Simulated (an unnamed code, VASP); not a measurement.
# NbRu in VASP and in the unnamed code

```
Nb Ru
1.0
     3.12197    0.00000    0.00000
     0.00000    3.12197    0.00000
     0.00000    0.00000    3.12197
Nb Ru
1 1
Cartesian
  0.0000 0.0000 0.0000
  1.5610 1.5610 1.5610
```

Alike in both runs: task relaxation of cell and atoms; functional LDA; k mesh 14 × 14 × 14; occupations gaussian, width 0.1 eV; no spin polarisation.

|  | VASP | unnamed code |
| --- | --- | --- |
| version | VASP 6.6.1 | unnamed code |
| potentials or method | VASP PAW LDA potentials, release 64 (Nb_sv, Ru_pv) | scalar-relativistic, plane waves, PAW |
| plane-wave cutoff (eV) | 600 | 420 |
| valence electrons in the cell | 27 | 29 |

```csv
,VASP,unnamed code,unnamed code less VASP
"gap on the k mesh at the Fermi level, each at its own relaxed structure (eV)",none,none,-
relaxed volume (Å³/atom),15.19,15.18,-0.016
relaxed length of the cell vector where the two differ most in proportion (Å),3.120,3.119,-0.0011
```

LDA's correlation is that of Perdew and Zunger in VASP and of Perdew and Wang (1992) in the unnamed code. A gap of «none» marks a metal or a gap that the smearing closes. VASP's potentials hold 27 valence electrons a cell and the unnamed code's 29, so a difference there can come from the potentials and not from the codes.

Time and hardware:

|  | VASP | unnamed code |
| --- | --- | --- |
| wall time | not given | 31 s |
| run on | 1 core | 1 thread |
| processor | Intel Xeon 6975P-C (Granite Rapids) | Arm Neoverse N1 |
| launch command | `mpirun -np 1 vasp_std > vasp.out` | `dft run input.yaml --threads 1 --pin off --max-ram 2560MiB --backend cpu --events-out ev --progress --plain --runs-dir out` |

Each run was timed once on a shared host, so it is rough. The unnamed code's time covers its whole relaxation, of 4 steps. The unnamed code was a development build. These times show the scale of the cost.
